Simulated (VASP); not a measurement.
Set up this calculation in VASP 6.6.1, as the native input.

```yaml
Task: single point
Functional: PBE
Potentials_or_basis: VASP PAW PBE potentials, release 64 (Sn_d, O)
Cutoff: 520 eV
k_mesh: 12 × 12 × 1
Occupations: gaussian, width 0.1 eV
Spin: no spin polarisation
Dipole_correction: yes
Further_INCAR_settings: ALGO = Normal; EDIFF = 1e-06; NBANDS = 20; NELMDL = -8
```

The structure of SnO2 (1T sheet) lies in POSCAR:

```
SnO2
1.0
    3.2274976514     -0.0000003466      0.0000000000
   -1.6137485255      2.7950951301      0.0000000000
    0.0000000000      0.0000000000     28.2289928800
Sn O
1 2
Direct
    0.3333333333      0.6666666667      0.3188211509
    0.6666666667      0.3333333333      0.3546601387
    0.0000000000      0.0000000000      0.2829821632
```

One way to write it, as run:

INCAR

```
  ALGO = Normal
  DIPOL = 0.5 0.5 0.319
  EDIFF = 1E-6
  ENCUT = 520
  GGA = PE
  GGA_COMPAT = F
  IDIPOL = 3
  ISIF = 2
  ISMEAR = 0
  LASPH = T
  LCHARG = F
  LDIPOL = T
  LREAL = F
  LWAVE = F
  NBANDS = 20
  NELM = 120
  NELMDL = -8
  PREC = Accurate
  SIGMA = 0.1
```

KPOINTS

```
k-points
0
Gamma
  12 12 1
```

Potentials or basis: VASP PAW PBE potentials, release 64 (Sn_d, O).

Command:

```bash
$ cat potpaw_PBE.64/Sn_d/POTCAR potpaw_PBE.64/O/POTCAR > POTCAR
$ mpirun -np 1 vasp_std > vasp.out
```

It gave:

```json
{
 "Largest force": "0.050 eV/Å",
 "Band gap on the k mesh": "2.59 eV, indirect (least direct gap 3.15 eV)"
}
```

Caveat: spin-orbit coupling is left out, which moves the levels of the heavy elements.

Run time: 2.3 min on 1 thread of AMD EPYC 7R43 64-Core Processor (Zen 3) (shared host), peak memory 0.35 GiB.
